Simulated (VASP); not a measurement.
# MoS2 in VASP: single point with LDA

Aim: the single point of MoS2 with LDA.

All numbers are computed with VASP 6.6.1; they aren't measurements. Logs are shortened: lines on timing, memory, paths and dates and some standing lists are left out, and cuts for length are marked.

## (1) The cell of the first run

The cell holds a slab with vacuum, 3 atoms: a = 3.190 Å, b = 3.190 Å, c = 25.720 Å, α = 90.00°, β = 90.00°, γ = 120.00°.

## (2) Single point, LDA

Input file INCAR:

```
SYSTEM = MoS2
  PREC = Accurate
  ENCUT = 400
  EDIFF = 1E-6
  ISMEAR = 0
  SIGMA = 0.04
  LREAL = .False.
  LASPH = .True.
  NELM = 120
  ALGO = Normal
  ISIF = 2
  LWAVE = .False.
  LCHARG = .False.
  LDIPOL = .True.
  IDIPOL = 3
  DIPOL = 0.5 0.5 0.358
  GGA = CA
  NBANDS = 20
  GGA_COMPAT = .False.
  NELMDL = -8
```

Input file KPOINTS:

```
regular mesh
0
Gamma
  12 12 1
  0 0 0
```

Input file POSCAR:

```
MoS2
1.0
    3.1899691411      0.0000000000      0.0000000000
   -1.5949845706      2.7625943135      0.0000000000
    0.0000000000      0.0000000000     25.7200000000
S Mo
2 1
Direct
    0.6666666667      0.3333333333      0.2983999439
    0.6666666667      0.3333333333      0.4172965672
    0.3333333333      0.6666666667      0.3578620020
```

Potentials or basis: VASP PAW LDA potentials, release 64 (S, Mo_sv).

Launch:

```console
> cat potpaw_LDA.64/S/POTCAR potpaw_LDA.64/Mo_sv/POTCAR > POTCAR
> mpirun -np 1 vasp_std > vasp.out
```

OUTCAR:

```text
SYSTEM = MoS2
   PREC = Accurate
   ENCUT = 400
   EDIFF = 1E-6
   ISMEAR = 0
   LREAL = .False.
   LASPH = .True.
   NELM = 120
   ISIF = 2
   GGA = CA
   NELMDL = -8

 ion  position               nearest neighbor table
   1  0.667  0.333  0.298-   3 2.39   3 2.39   3 2.39
   2  0.667  0.333  0.417-   3 2.39   3 2.39   3 2.39
   3  0.333  0.667  0.358-   2 2.39   2 2.39   2 2.39   1 2.39   1 2.39   1 2.39

  LATTYP: Found a hexagonal cell.
 ALAT       =     3.1899691411
 C/A-ratio  =     8.0627739211

  Lattice vectors:

 A1 = (   3.1899691411,   0.0000000000,   0.0000000000)
 A2 = (  -1.5949845706,   2.7625943135,   0.0000000000)
 A3 = (   0.0000000000,   0.0000000000,  25.7200000000)

Analysis of symmetry for initial positions (statically):
=====================================================================
 Subroutine PRICEL returns:
 Original cell was already a primitive cell.

 Routine SETGRP: Setting up the symmetry group for a
 hexagonal supercell.

 Subroutine GETGRP returns: Found  6 space group operations
 (whereof  6 operations were pure point group operations)
 out of a pool of 24 trial point group operations.

The static configuration has the point symmetry C_3v.

Analysis of symmetry for dynamics (positions and initial velocities):
=====================================================================
 Subroutine PRICEL returns:
 Original cell was already a primitive cell.

 Routine SETGRP: Setting up the symmetry group for a
 hexagonal supercell.

 Subroutine GETGRP returns: Found  6 space group operations
 (whereof  6 operations were pure point group operations)
 out of a pool of 24 trial point group operations.

The dynamic configuration has the point symmetry C_3v.

 Subroutine INISYM returns: Found  6 space group operations
 (whereof  6 operations are pure point group operations),
 and found     1 'primitive' translations

----------------------------------------------------------------------------------------

                                     Primitive cell

  volume of cell :     226.6598

  direct lattice vectors                    reciprocal lattice vectors
     3.189969141  0.000000000  0.000000000     0.313482656  0.180989296  0.000000000
    -1.594984571  2.762594314  0.000000000     0.000000000  0.361978592  0.000000000
     0.000000000  0.000000000 25.720000000     0.000000000  0.000000000  0.038880249

  length of vectors
     3.189969141  3.189969141 25.720000000     0.361978592  0.361978592  0.038880249

  position of ions in fractional coordinates (direct lattice)
     0.666666667  0.333333333  0.298399944
     0.666666667  0.333333333  0.417296567
     0.333333333  0.666666667  0.357862002

  ion indices of the primitive-cell ions
   primitive index   ion index
                 1           1
                 2           2
                 3           3

----------------------------------------------------------------------------------------

 KPOINTS: regular mesh

Automatic generation of k-mesh.
 Grid dimensions read from file:
 generate k-points for:   12   12    1

 Generating k-lattice:

  Cartesian coordinates                     Fractional coordinates (reciprocal lattice)
     0.026123555  0.015082441  0.000000000     0.083333333 -0.000000000  0.000000000
     0.000000000  0.030164883  0.000000000     0.000000000  0.083333333  0.000000000
     0.000000000  0.000000000  0.038880249     0.000000000  0.000000000  1.000000000

  Length of vectors
     0.030164883  0.030164883  0.038880249

  Shift w.r.t. Gamma in fractional coordinates (k-lattice)
     0.000000000  0.000000000  0.000000000

 Subroutine IBZKPT returns following result:
 ===========================================

 Found     19 irreducible k-points:

 Following reciprocal coordinates:
            Coordinates               Weight
  0.000000  0.000000  0.000000      1.000000
  0.083333  0.000000  0.000000      6.000000
  0.166667  0.000000  0.000000      6.000000
  0.250000 -0.000000  0.000000      6.000000
  0.333333 -0.000000  0.000000      6.000000
  0.416667  0.000000  0.000000      6.000000
[... 11 lines left out ...]
  0.333333  0.250000  0.000000     12.000000
  0.333333  0.333333  0.000000      2.000000
   k-points           NKPTS =     19   k-points in BZ     NKDIM =     19   number of bands    NBANDS=     20
   number of dos      NEDOS =    301   number of ions     NIONS =      3
   total plane-waves  NPLWV =  96768
   dimension x,y,z NGX =    24 NGY =   24 NGZ =  168
   dimension x,y,z NGXF=    48 NGYF=   48 NGZF=  336
   ions per type =               2   1
   NGX,Y,Z   is equivalent  to a cutoff of  12.51, 12.51, 10.86 a.u.
   NGXF,Y,Z  is equivalent  to a cutoff of  25.02, 25.02, 21.72 a.u.
 SYSTEM =  MoS2
   PREC   = accura    normal or accurate (medium, high low for compatibility)
   ISTART =      0    job   : 0-new  1-cont  2-samecut
   ICHARG =      2    charge: 1-file 2-atom 10-const
   ISPIN  =      1    spin polarized calculation?
   LNONCOLLINEAR =      F non collinear calculations
   LSORBIT =      F    spin-orbit coupling
   LASPH  =      T    aspherical Exc in radial PAW
   ENCUT  =  400.0 eV  29.40 Ry    5.42 a.u.   5.20  5.20 41.94*2*pi/ulx,y,z
   NELM   =    120;   NELMIN=  2; NELMDL= -8     # of ELM steps
   EDIFF  = 0.1E-05   stopping-criterion for ELM
   LREAL  =      F    real-space projection
   EDIFFG = 0.1E-04   stopping-criterion for IOM
   NSW    =      0    number of steps for IOM
   IBRION =     -1    ionic relax: 0-MD 1-quasi-New 2-CG
   NFREE  =      0    steps in history (QN), initial steepest desc. (CG)
   ISIF   =      2    stress and relaxation
   ISYM   =      2    0-nonsym 1-usesym 2-fastsym
   POTIM  = 0.5000    time-step for ionic-motion
   TEBEG  =    0.0;   TEEND  =   0.0 temperature during run
   PSTRESS=    0.0 pullay stress
   NELECT =      26.0000    total number of electrons
   NUPDOWN=      -1.0000    fix difference up-down
   EMIN   =  10.00;   EMAX   =-10.00  energy-range for DOS
   EFERMI =   0.00;   METHOD = LEGACY
   ISMEAR =     0;   SIGMA  =   0.04  broadening in eV -4-tet -1-fermi 0-gaus
   EFERMI_NEDOS =   21; number of points for ismear=-14 and -15
   IALGO  =     38    algorithm
   IMIX   =      4    mixing-type and parameters
     AMIX     =   0.40;   BMIX     =  1.00
     AMIX_MAG =   1.60;   BMIX_MAG =  1.00
  volume/ion in A,a.u.               =      75.55       509.86
  Fermi-wavevector in a.u.,A,eV,Ry     =   0.795441  1.503165  8.608757  0.632726
  Thomas-Fermi vector in A             =   1.901769
   LORBIT       =      0    0 simple, 1 ext, 2 COOP (PROOUT), +10 PAW based schemes
   GGA     = CA    functional components
   LHFCALC =     F    Hartree Fock is set to
   AEXX    =    0.0000 exact exchange contribution
   IVDW    =     0    specifies the selected vdW correction
   LEPSILON=     F    determine dielectric tensor
   LRPA    =     F    only Hartree local field effects (RPA)
 non-spin polarized calculation
 Gauss-broadening in eV      SIGMA  =   0.04
  energy-cutoff  :      400.00
  volume of cell :      226.66
 maximum number of plane-waves:      4149
 NGX is ok and might be reduce to    24
   NGX = 11   NGY = 11   NGZ = 83

 dipolmoment           0.000000      0.000000     -0.000026 electrons x Angstroem

 number of electron      26.0000000 magnetization

 dipolmoment           0.000000      0.000000      0.000031 electrons x Angstroem

 Free energy of the ion-electron system (eV)
  ---------------------------------------------------
  ext. energy  EPLUGINS =         0.00000000
  ---------------------------------------------------
  free energy    TOTEN  =       -24.32168965 eV

  energy without entropy =      -24.32168965  energy(sigma->0) =      -24.32168965

 E-fermi :  -2.6809     XC(G=0):  -3.0285

 val. band max:       -3.0272979681   @ k =   0.0000   0.0000   0.0000
 cond. band min:      -1.6155775085   @ k =   0.3333   0.3333   0.0000
 fundamental gap:      1.4117204596
 Fermi energy:        -2.6808971078

 k-point     1 :       0.0000    0.0000    0.0000
  band No.  band energies     occupation
      1     -63.6446      2.00000
      2     -37.9934      2.00000
      3     -37.7881      2.00000
      4     -37.7881      2.00000
      5     -17.2329      2.00000
      6     -15.7977      2.00000
[... 12 lines left out ...]
     19       2.6884      0.00000
     20       2.9933      0.00000

 k-point     2 :       0.0833    0.0000    0.0000
  band No.  band energies     occupation
      1     -63.6421      2.00000
      2     -37.9884      2.00000
      3     -37.8142      2.00000
      4     -37.7940      2.00000
      5     -17.1293      2.00000
      6     -15.7593      2.00000
[... 12 lines left out ...]
     19       2.8216      0.00000
     20       3.2746      0.00000

 k-point     3 :       0.1667    0.0000    0.0000
  band No.  band energies     occupation
      1     -63.6351      2.00000
      2     -37.9745      2.00000
      3     -37.8850      2.00000
      4     -37.8101      2.00000
      5     -16.8353      2.00000
      6     -15.6503      2.00000
[... 12 lines left out ...]
     19       3.2076      0.00000
     20       3.7210      0.00000

 k-point     4 :       0.2500   -0.0000    0.0000
  band No.  band energies     occupation
      1     -63.6256      2.00000
      2     -37.9804      2.00000
      3     -37.9554      2.00000
      4     -37.8321      2.00000
      5     -16.4018      2.00000
      6     -15.4909      2.00000
[... 314 lines left out ...]
 k-point    18 :       0.3333    0.2500    0.0000
  band No.  band energies     occupation
      1     -63.6029      2.00000
      2     -38.1025      2.00000
      3     -37.9851      2.00000
      4     -37.9099      2.00000
      5     -15.1705      2.00000
      6     -15.0086      2.00000
[... 12 lines left out ...]
     19       5.0588      0.00000
     20       6.0939      0.00000

 k-point    19 :       0.3333    0.3333    0.0000
  band No.  band energies     occupation
      1     -63.6017      2.00000
      2     -38.0752      2.00000
      3     -38.0281      2.00000
      4     -37.9074      2.00000
      5     -15.0932      2.00000
      6     -14.9703      2.00000
[... 12 lines left out ...]
     19       4.4875      0.00000
     20       6.3649      0.00000

------------------------ aborting loop because EDIFF is reached ----------------------------------------

 vacuum level on the upper side and lower side of the slab       (xc-potential included)        -0.010        -0.010

  FORCE on cell =-STRESS in cart. coord.  units (eV):
  Direction    XX          YY          ZZ          XY          YZ          ZX
  --------------------------------------------------------------------------------------
  -------------------------------------------------------------------------------------
  Total       -2.0669383     -2.0669383     -0.0530354      0.0000000      0.0000000      0.0000000
  in kB      -14.6104484    -14.6104484     -0.3748880      0.0000000      0.0000000      0.0000000
  external PRESSURE =      -9.8652616 kB  Pullay stress =       0.0000000 kB

 VOLUME and BASIS-vectors are now :
 -----------------------------------------------------------------------------
  energy-cutoff  :      400.00
  volume of cell :      226.66
      direct lattice vectors                 reciprocal lattice vectors
     3.189969141  0.000000000  0.000000000     0.313482656  0.180989296  0.000000000
    -1.594984571  2.762594314  0.000000000     0.000000000  0.361978592  0.000000000
     0.000000000  0.000000000 25.720000000     0.000000000  0.000000000  0.038880249

 POSITION                                       TOTAL-FORCE (eV/Angst)
 -----------------------------------------------------------------------------------
      1.59498      0.92086      7.67485         0.000000     -0.000000     -0.007936
      1.59498      0.92086     10.73287         0.000000      0.000000      0.019051
     -0.00000      1.84173      9.20421        -0.000000      0.000000     -0.011115
 -----------------------------------------------------------------------------------
    total drift:                                0.000000      0.000000     -0.000857

  FREE ENERGIE OF THE ION-ELECTRON SYSTEM (eV)
  ---------------------------------------------------
  free  energy   TOTEN  =       -24.3216896471 eV

  energy  without entropy=      -24.3216896471  energy(sigma->0) =      -24.32168965

 vacuum level on the upper side and lower side of the slab         3.036         3.036
```

It took 89 s on 1 thread of AMD EPYC 7R43 (Zen 3), shared host; peak memory 0.21 GiB.

Results:

| Property | Result |
| --- | --- |
| Free energy | -24.3217 eV |
| Largest force | 0.019 eV/Å |
| Band gap on the k mesh | 1.41 eV (least direct gap 1.61 eV) |

Forces in eV/Å, atoms in the order of the input:
```
S    0.000  0.000 -0.008
S    0.000  0.000  0.019
Mo   0.000  0.000 -0.011
```

Levels at points of the mesh, in eV from the valence-band top:
| k point | band 11 | band 12 | band 13 | band 14 | band 15 | band 16 |
| --- | --- | --- | --- | --- | --- | --- |
| (0.00, 0.00, 0.00) | -1.77 | -1.77 | 0.00 | 2.64 | 2.64 | 2.99 |
| (0.50, 0.00, 0.00) | -1.87 | -1.18 | -0.74 | 2.06 | 2.60 | 3.78 |
